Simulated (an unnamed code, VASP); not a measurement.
**Sb: VASP beside the unnamed code**

File INCAR:

```
PREC = Accurate
ENCUT = 520
EDIFF = 1E-6
ISMEAR = -1
SIGMA = 0.1
LREAL = False
LASPH = True
NELM = 60
ALGO = Normal
ISIF = 2
LWAVE = False
LCHARG = False
GGA = CA
NBANDS = 14
```

KPOINTS

```
Automatic mesh
0
Gamma
  8 8 11
```

Contents of POSCAR:

```
Sb
1.0
    5.1689853812      0.0000000000      0.0000000000
   -2.5844926906      4.4764726519      0.0000000000
    0.0000000000      0.0000000000      3.0836093036
Sb
3
Direct
    1.0000000000      0.0000000000      1.0000000000
    0.3333333333      0.6666666667      0.5000000000
    0.6666666667      0.3333333333      0.5000000000
```

Input for the unnamed code:

```yaml
crystal:
  lattice:
    - [5.1689853812, 0.0, 0.0]
    - [-2.5844926906, 4.4764726519, 0.0]
    - [0.0, 0.0, 3.0836093036]
  atoms:
    - { symbol: Sb, position: [1.0, 0.0, 1.0] }
    - { symbol: Sb, position: [0.3333333333, 0.6666666667, 0.5] }
    - { symbol: Sb, position: [0.6666666667, 0.3333333333, 0.5] }
hamiltonian:
  xc: lda
  pseudopotentials:
    kind: paw
    paw:
      Sb: "pseudopotentials/Sb.paw"
basis:
  ecutwfc: 420
  fft_grid_basis: typed
kpoints:
  mp_grid: { grid: [8, 8, 11], shift: [0, 0, 0] }
magnetization:
  spin_polarized: false
scf:
  occupations: { method: fermi_dirac, width: 0.1 }
  lower_state_search: "off"
output:
  stress: true
```

Alike in both runs: task single point; functional LDA; k mesh 8 × 8 × 11; occupations fermi-dirac, width 0.1 eV; no spin polarisation.

|  | VASP | unnamed code |
| --- | --- | --- |
| version | VASP 6.6.1 | unnamed code |
| potentials or method | VASP PAW LDA potentials, release 64 (Sb), cutoff 520 eV | plane waves (420 eV) with PAW, scalar-relativistic |
| valence electrons in the cell | 15 | 45 |

|  | VASP | unnamed code | unnamed code less VASP |
| --- | --- | --- | --- |
| pressure (GPa) | 7.2 | 6.9 | -0.30 |
| traceless stress, the component that is largest in VASP (GPa) | -2.06 | -2.05 | +0.011 |

LDA's correlation is that of Perdew and Zunger in VASP and of Perdew and Wang (1992) in the unnamed code. VASP's potentials hold 15 valence electrons a cell and the unnamed code's 45, so a difference there can come from the potentials and not from the codes.

Neither program's run includes spin-orbit coupling.

How long it took:

|  | VASP | unnamed code |
| --- | --- | --- |
| wall time | not given | 4.2 s |
| run on | 1 core | 2 threads |
| processor | AMD EPYC 7R13 | Arm Neoverse V1 |
| launch command | `mpirun -np 1 vasp_std > vasp.out` | `dft run input.yaml --threads 2 --pin off --max-ram 5120MiB --backend cpu --events-out ev --progress --plain --runs-dir out` |

Each run was timed once on a shared host, so it is rough. A run may also have computed things that aren't shown. The unnamed code was a development build.
